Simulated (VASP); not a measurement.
Wanted: the native input for a VASP 6.6.1 run.

- Task: single point
- Functional: LDA
- Potentials or basis: VASP PAW LDA potentials, release 64 (Mn_pv, Si)
- Cutoff: 520 eV
- k mesh: 8 × 8 × 8
- Occupations: gaussian, width 0.05 eV
- Spin: collinear spin, ferrimagnetic start
- Starting moments: [3.5, 3.5, 3.5, -3.5, 0.0, 0.0, 0.0, 0.0] μB
- Dipole correction: no
- Further INCAR settings: ALGO = Normal; EDIFF = 1e-07; NBANDS = 48

The structure of MnSi lies in POSCAR:

```
MnSi
1.0
    4.4307073848      0.0000000000      0.0000000000
    0.0000000000      4.4307073848      0.0000000000
    0.0000000000      0.0000000000      4.4307073848
Mn Si
4 4
Direct
    0.1372428116      0.1372428116      0.1372428116
    0.3627571884      0.8627571884      0.6372428116
    0.6372428116      0.3627571884      0.8627571884
    0.8627571884      0.6372428116      0.3627571884
    0.8453577797      0.8453577797      0.8453577797
    0.6546422203      0.1546422203      0.3453577797
    0.3453577797      0.6546422203      0.1546422203
    0.1546422203      0.3453577797      0.6546422203
```

These files were run (other wordings do the same):

INCAR

```
  PREC = Accurate
  ENCUT = 520
  EDIFF = 1E-7
  ISMEAR = 0
  SIGMA = 0.05
  LREAL = F
  LASPH = T
  NELM = 150
  ALGO = Normal
  ISIF = 2
  LWAVE = F
  LCHARG = T
  ISPIN = 2
  MAGMOM = 3.5 3.5 3.5 -3.5 0 0 0 0
  LORBIT = 11
  LMAXMIX = 4
  GGA = CA
  LVHAR = T
  NBANDS = 48
  KPAR = 4
```

KPOINTS

```
regular mesh
0
Gamma
  8 8 8
```

Potentials or basis: VASP PAW LDA potentials, release 64 (Mn_pv, Si).

Launch:

```console
$ cat potpaw_LDA.64/Mn_pv/POTCAR potpaw_LDA.64/Si/POTCAR > POTCAR
$ mpirun -np 4 vasp_std > vasp.out
```

Results of the run:

The pressure is -0.9 GPa and the largest force is 0.035 eV/Å. The net moment is 1.68 μB per cell and the site moments are Mn +0.43; Si -0.01 μB. The valence electrons inside the program's atomic spheres are Mn 12.16; Si 1.70.

Run time: 3.8 min on 4 MPI ranks on Oxide Virtual Turin-like Processor, on a shared host, peak memory 0.52 GiB a rank.
